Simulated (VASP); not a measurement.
# EuS (rocksalt type) (Fm-3m) in VASP: electric field gradients with PBE

Aim: the electric field gradients of EuS (rocksalt type) with PBE.

All numbers are computed with VASP 6.6.1; they aren't measurements. Logs are shortened: lines on timing, memory, paths and dates and some standing lists are left out, and cuts for length are marked.

### 1 The cell of the first run

It takes space group Fm-3m (No. 225, cubic). The conventional cell has a = 5.887 Å, b = 5.887 Å, c = 5.887 Å, α = 90.00°, β = 90.00°, γ = 90.00°. Within 3.9 Å of Eu (site symmetry m-3m) lie 6 S at 2.94 Å. S (site symmetry m-3m) has 6 Eu at 2.94 Å within 3.9 Å.

### 2 Electric field gradients, PBE, collinear spin, ferromagnetic start

File INCAR:

```
SYSTEM = EuS
PREC = Accurate ; ENCUT = 520
EDIFF = 1E-8 ; ISMEAR = -1
SIGMA = 0.08 ; LREAL = .FALSE.
LASPH = .TRUE. ; NELM = 200
ALGO = Normal ; ISIF = 2
LWAVE = .FALSE. ; LCHARG = .FALSE.
ISPIN = 2 ; MAGMOM = 7 0
LORBIT = 11 ; LMAXMIX = 6
GGA = PE ; LEFG = .TRUE.
ISYM = 0 ; NBANDS = 22
GGA_COMPAT = .FALSE. ; KPAR = 4
```

File KPOINTS:

```
Automatic mesh
0
Gamma
  10 10 10
  0.5 0.5 0.5
```

File POSCAR:

```
EuS
1.0
    0.0000000000      2.9435905519      2.9435905519
    2.9435905519      0.0000000000      2.9435905519
    2.9435905519      2.9435905519      0.0000000000
Eu S
1 1
Direct
    0.0000000000      0.0000000000      0.0000000000
    0.5000000000      0.5000000000      0.5000000000
```

Potentials or basis: VASP PAW PBE potentials, release 64 (Eu, S).

Command:

```
$ cat potpaw_PBE.64/Eu/POTCAR potpaw_PBE.64/S/POTCAR > POTCAR
$ mpirun -np 4 vasp_std > vasp.out
```

OUTCAR:

```text
SYSTEM = EuS
   PREC = Accurate
   ENCUT = 520
   EDIFF = 1E-8
   ISMEAR = -1
   LREAL = .FALSE.
   LASPH = .TRUE.
   NELM = 200
   ISIF = 2
   ISPIN = 2
   LORBIT = 11
   GGA = PE
   ISYM = 0

 ion  position               nearest neighbor table
   1  0.000  0.000  0.000-   2 2.94   2 2.94   2 2.94   2 2.94   2 2.94   2 2.94
   2  0.500  0.500  0.500-   1 2.94   1 2.94   1 2.94   1 2.94   1 2.94   1 2.94

IMPORTANT INFORMATION: All symmetrisations will be switched off!
NOSYMM: (Re-)initialisation of all symmetry stuff for point group C_1.

----------------------------------------------------------------------------------------

                                     Primitive cell

  volume of cell :      51.0108

  direct lattice vectors                    reciprocal lattice vectors
     0.000000000  2.943590552  2.943590552    -0.169860581  0.169860581  0.169860581
     2.943590552  0.000000000  2.943590552     0.169860581 -0.169860581  0.169860581
     2.943590552  2.943590552  0.000000000     0.169860581  0.169860581 -0.169860581

  length of vectors
     4.162865681  4.162865681  4.162865681     0.294207156  0.294207156  0.294207156

  position of ions in fractional coordinates (direct lattice)
     0.000000000  0.000000000  0.000000000
     0.500000000  0.500000000  0.500000000

  ion indices of the primitive-cell ions
   primitive index   ion index
                 1           1
                 2           2

----------------------------------------------------------------------------------------

 KPOINTS: Automatic mesh

Automatic generation of k-mesh.
 Grid dimensions read from file:
 generate k-points for:   10   10   10

 Generating k-lattice:

  Cartesian coordinates                     Fractional coordinates (reciprocal lattice)
    -0.016986058  0.016986058  0.016986058     0.100000000  0.000000000  0.000000000
     0.016986058 -0.016986058  0.016986058     0.000000000  0.100000000  0.000000000
     0.016986058  0.016986058 -0.016986058     0.000000000  0.000000000  0.100000000

  Length of vectors
     0.029420716  0.029420716  0.029420716

  Shift w.r.t. Gamma in fractional coordinates (k-lattice)
     0.500000000  0.500000000  0.500000000

 Subroutine IBZKPT returns following result:
 ===========================================

 Found   2000 irreducible k-points:

 Following reciprocal coordinates:
            Coordinates               Weight
  0.050000  0.050000  0.050000      2.000000
  0.050000  0.000000  0.000000      2.000000
  0.000000  0.000000 -0.050000      2.000000
  0.000000  0.050000  0.000000      2.000000
  0.150000  0.050000  0.050000      2.000000
  0.050000  0.150000  0.050000      2.000000
[... 16 lines left out ...]
  0.000000  0.200000 -0.050000      2.000000
  0.200000  0.000000 -0.050000      2.000000
 [... further k-points ...]
   k-points           NKPTS =   2000   k-points in BZ     NKDIM =   2000   number of bands    NBANDS=     22
   number of dos      NEDOS =    301   number of ions     NIONS =      2
   total plane-waves  NPLWV =  32768
   dimension x,y,z NGX =    32 NGY =   32 NGZ =   32
   dimension x,y,z NGXF=    64 NGYF=   64 NGZF=   64
   ions per type =               1   1
   NGX,Y,Z   is equivalent  to a cutoff of  12.78, 12.78, 12.78 a.u.
   NGXF,Y,Z  is equivalent  to a cutoff of  25.56, 25.56, 25.56 a.u.
 SYSTEM =  EuS
   PREC   = accura    normal or accurate (medium, high low for compatibility)
   ISTART =      0    job   : 0-new  1-cont  2-samecut
   ICHARG =      2    charge: 1-file 2-atom 10-const
   ISPIN  =      2    spin polarized calculation?
   LNONCOLLINEAR =      F non collinear calculations
   LSORBIT =      F    spin-orbit coupling
   LASPH  =      T    aspherical Exc in radial PAW
   ENCUT  =  520.0 eV  38.22 Ry    6.18 a.u.   7.74  7.74  7.74*2*pi/ulx,y,z
   NELM   =    200;   NELMIN=  2; NELMDL= -5     # of ELM steps
   EDIFF  = 0.1E-07   stopping-criterion for ELM
   LREAL  =      F    real-space projection
   EDIFFG = 0.1E-06   stopping-criterion for IOM
   NSW    =      0    number of steps for IOM
   IBRION =     -1    ionic relax: 0-MD 1-quasi-New 2-CG
   NFREE  =      0    steps in history (QN), initial steepest desc. (CG)
   ISIF   =      2    stress and relaxation
   ISYM   =      0    0-nonsym 1-usesym 2-fastsym
   POTIM  = 0.5000    time-step for ionic-motion
   TEBEG  =    0.0;   TEEND  =   0.0 temperature during run
   PSTRESS=    0.0 pullay stress
   NELECT =      23.0000    total number of electrons
   NUPDOWN=      -1.0000    fix difference up-down
   EMIN   =  10.00;   EMAX   =-10.00  energy-range for DOS
   EFERMI =   0.00;   METHOD = LEGACY
   ISMEAR =    -1;   SIGMA  =   0.08  broadening in eV -4-tet -1-fermi 0-gaus
   EFERMI_NEDOS =   21; number of points for ismear=-14 and -15
   IALGO  =     38    algorithm
   IMIX   =      4    mixing-type and parameters
     AMIX     =   0.40;   BMIX     =  1.00
     AMIX_MAG =   1.60;   BMIX_MAG =  1.00
  volume/ion in A,a.u.               =      25.51       172.12
  Fermi-wavevector in a.u.,A,eV,Ry     =   1.255346  2.372260 21.441327  1.575893
  Thomas-Fermi vector in A             =   2.389107
   LORBIT       =     11    0 simple, 1 ext, 2 COOP (PROOUT), +10 PAW based schemes
   GGA     = PE    functional components
   LHFCALC =     F    Hartree Fock is set to
   AEXX    =    0.0000 exact exchange contribution
   IVDW    =     0    specifies the selected vdW correction
   LEPSILON=     F    determine dielectric tensor
   LRPA    =     F    only Hartree local field effects (RPA)
 spin polarized calculation
  energy-cutoff  :      520.00
  volume of cell :       51.01
 maximum number of plane-waves:      1388
   NGX = 15   NGY = 15   NGZ = 15

 number of electron      22.9999995 magnetization       6.9507022

 Free energy of the ion-electron system (eV)
  ---------------------------------------------------
  ext. energy  EPLUGINS =         0.00000000
  ---------------------------------------------------
  free energy    TOTEN  =       -19.93419764 eV

  energy without entropy =      -19.89918513  energy(sigma->0) =      -19.91669139

 E-fermi :   4.5564     XC(G=0):  -9.8108

 val. band max:        4.5492865713   @ k =   0.4500   0.3500  -0.0500
 cond. band min:       4.5631507187   @ k =  -0.2500  -0.3000   0.0000
 fundamental gap:      0.0138641474
 Fermi energy:         4.5563664042

 spin component 1

 k-point     1 :       0.0500    0.0500    0.0500
  band No.  band energies     occupation
      1     -36.9931      1.00000
      2     -15.6977      1.00000
      3     -15.6883      1.00000
      4     -15.6883      1.00000
      5      -9.0445      1.00000
      6       1.6011      1.00000
[... 14 lines left out ...]
     21       6.5451      0.00000
     22      12.0634      0.00000
[... 552 lines left out ...]
  band No.  band energies     occupation
      1     -36.9871      1.00000
      2     -15.8465      1.00000
      3     -15.7082      1.00000
      4     -15.6948      1.00000
      5      -8.6994      1.00000
      6       0.3518      1.00000
[... 14 lines left out ...]
     21       8.3373      0.00000
     22      13.3588      0.00000

 [... further k-points ...]

 Fermi energy:         4.5563664042

 spin component 2

 k-point     1 :       0.0500    0.0500    0.0500
  band No.  band energies     occupation
      1     -33.9248      1.00000
      2     -13.4596      1.00000
      3     -13.4438      1.00000
      4     -13.4438      1.00000
      5      -9.0264      1.00000
      6       1.7754      1.00000
[... 14 lines left out ...]
     21       9.2101      0.00000
     22      13.2188      0.00000
[... 552 lines left out ...]
  band No.  band energies     occupation
      1     -33.9165      1.00000
      2     -13.6960      1.00000
      3     -13.4691      1.00000
      4     -13.4502      1.00000
      5      -8.6171      1.00000
      6       0.5556      1.00000
[... 14 lines left out ...]
     21       9.6280      0.00000
     22      14.4698      0.00000

 [... further k-points ...]
[... 5 lines left out ...]
  --------------------------------------------------------------------------------------
  -------------------------------------------------------------------------------------
  Total       -0.4149376     -0.4149371     -0.4149418     -0.0000004     -0.0000006     -0.0000015
  in kB      -13.0326042    -13.0325885    -13.0327353     -0.0000140     -0.0000194     -0.0000477
  external PRESSURE =     -13.0326427 kB  Pullay stress =       0.0000000 kB

 VOLUME and BASIS-vectors are now :
 -----------------------------------------------------------------------------
  energy-cutoff  :      520.00
  volume of cell :       51.01
      direct lattice vectors                 reciprocal lattice vectors
     0.000000000  2.943590552  2.943590552    -0.169860581  0.169860581  0.169860581
     2.943590552  0.000000000  2.943590552     0.169860581 -0.169860581  0.169860581
     2.943590552  2.943590552  0.000000000     0.169860581  0.169860581 -0.169860581

 POSITION                                       TOTAL-FORCE (eV/Angst)
 -----------------------------------------------------------------------------------
      0.00000      0.00000      0.00000         0.000000      0.000000      0.000000
      2.94359      2.94359      2.94359        -0.000000     -0.000000     -0.000000
 -----------------------------------------------------------------------------------
    total drift:                               -0.000000      0.000000      0.000000

  FREE ENERGIE OF THE ION-ELECTRON SYSTEM (eV)
  ---------------------------------------------------
  free  energy   TOTEN  =       -19.9341976411 eV

  energy  without entropy=      -19.8991851304  energy(sigma->0) =      -19.91669139

 Electric field gradients (V/A^2)
---------------------------------------------------------------------
 ion       V_xx      V_yy      V_zz      V_xy      V_xz      V_yz
---------------------------------------------------------------------
   1      -0.000    -0.000     0.001    -0.001    -0.002    -0.001
   2      -0.000    -0.000     0.000    -0.000    -0.000    -0.000
---------------------------------------------------------------------

 Electric field gradients after diagonalization (V/A^2)
 (convention: |V_zz| > |V_xx| > |V_yy|)
----------------------------------------------------------------------
 ion       V_xx      V_yy      V_zz     asymmetry (V_yy - V_xx)/ V_zz
----------------------------------------------------------------------
   1       0.002     0.000    -0.002       0.609
   2       0.000     0.000    -0.001       0.047
----------------------------------------------------------------------

           NMR quadrupolar parameters

 Cq : quadrupolar parameter    Cq=e*Q*V_zz/h
 eta: asymmetry parameters     (V_yy - V_xx)/ V_zz
 Q  : nuclear electric quadrupole moment in mb (millibarn)
----------------------------------------------------------------------
 ion       Cq(MHz)       eta       Q (mb)
----------------------------------------------------------------------
   1      -0.000       0.609       1.000
   2      -0.000       0.047       1.000
----------------------------------------------------------------------

 total charge

# of ion       s       p       d       f       tot
--------------------------------------------------
    1        2.029   5.758   0.332   6.631  14.749
    2        1.316   2.440   0.000   0.000   3.757
--------------------------------------------------
tot          3.345   8.198   0.332   6.631  18.506

 magnetization (x)

# of ion       s       p       d       f       tot
--------------------------------------------------
    1       -0.014  -0.113   0.095   6.597   6.565
    2       -0.007  -0.065   0.000   0.000  -0.072
--------------------------------------------------
tot         -0.022  -0.178   0.095   6.597   6.492
```

Run time: 20 min. Hardware: 4 MPI ranks of Intel Xeon Platinum 8375C at 2.90GHz (Ice Lake), shared host; peak memory 3.2 GiB.

Results:

```yaml
Free_energy: -19.9342 eV
Pressure: -1.3 GPa
Net_moment: 6.95 μB per cell
Site_moments: Eu +6.57; S -0.07 μB
Valence_electrons_inside_the_program's_atomic_spheres: Eu 14.75; S 3.76
```

Levels at points of the mesh, in eV from the Fermi level:
Spin up:
| k point | band 12 | band 13 | band 14 | band 15 | band 16 | band 17 | band 18 | band 19 |
| --- | --- | --- | --- | --- | --- | --- | --- | --- |
| (0.05, 0.05, 0.05) | -0.36 | -0.06 | -0.04 | -0.04 | 0.99 | 1.04 | 1.04 | 1.12 |
Spin down:
| k point | band 5 | band 6 | band 7 | band 8 | band 9 | band 10 | band 11 | band 12 |
| --- | --- | --- | --- | --- | --- | --- | --- | --- |
| (0.05, 0.05, 0.05) | -13.58 | -2.78 | -2.72 | -2.72 | 1.67 | 1.76 | 1.79 | 1.79 |

Caveat: without QUAD_EFG the Cq values of the log hold for a quadrupole moment of 1 mb, not for the nuclei; spin-orbit coupling is left out, which moves the levels of the heavy elements; a cell with one magnetic atom can't hold antiferromagnetic order, which such compounds often take; without U or exact exchange the f levels are misplaced, which can close gaps and shift moments and volumes. With open d or f shells a metallic result of PBE can be an artefact of self-interaction; +U or a hybrid may open a gap.
